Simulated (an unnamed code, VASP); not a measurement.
One calculation of Na3Zn2N, two programs

```
Na Zn N
1.0
     5.05145    0.00000    0.00000
    -2.52573    4.37469    0.00000
     0.00000    0.00000    5.36800
Na Zn N
3 2 1
Direct
  0.00000 0.00000 0.50000
  0.33333 0.66667 0.50000
  0.66667 0.33333 0.50000
  0.33333 0.66667 0.00000
  0.66667 0.33333 0.00000
  0.00000 0.00000 0.00000
```

Alike in both runs: functional PBE; k mesh 12 × 12 × 8; occupations gaussian, width 0.1 eV; no spin polarisation.

The unnamed code relaxed the structure, and its values are those at the end. VASP's run is a single point on that final structure, the one shown.

```csv
,VASP,unnamed code
version,VASP 6.6.1,unnamed code
potentials or method,"VASP PAW PBE potentials, release 64 (Na_pv, Zn, N)","scalar-relativistic, plane waves, PAW"
plane-wave cutoff (eV),520,420
valence electrons in the cell,50,56
```

|  | VASP | unnamed code | unnamed code less VASP |
| --- | --- | --- | --- |
| gap on the k mesh at the Fermi level (eV) | none | none | - |
| pressure (GPa) | 0.0 | 0.0 | -0.04 |

A gap of «none» marks a metal or a gap that the smearing closes. VASP's potentials hold 50 valence electrons a cell and the unnamed code's 56, so a difference there can come from the potentials and not from the codes.

How long it took:

- unnamed code: 86 s of wall time on 1 thread of an Arm Neoverse V1, started by `dft run input.yaml --threads 1 --pin off --max-ram 2560MiB --backend cpu --events-out ev --progress --plain --runs-dir out`.

Each time is that of a single run on a shared host, so it is rough. The unnamed code's time covers its whole relaxation, of 4 steps. The unnamed code was a development build. These times show the scale of the cost.
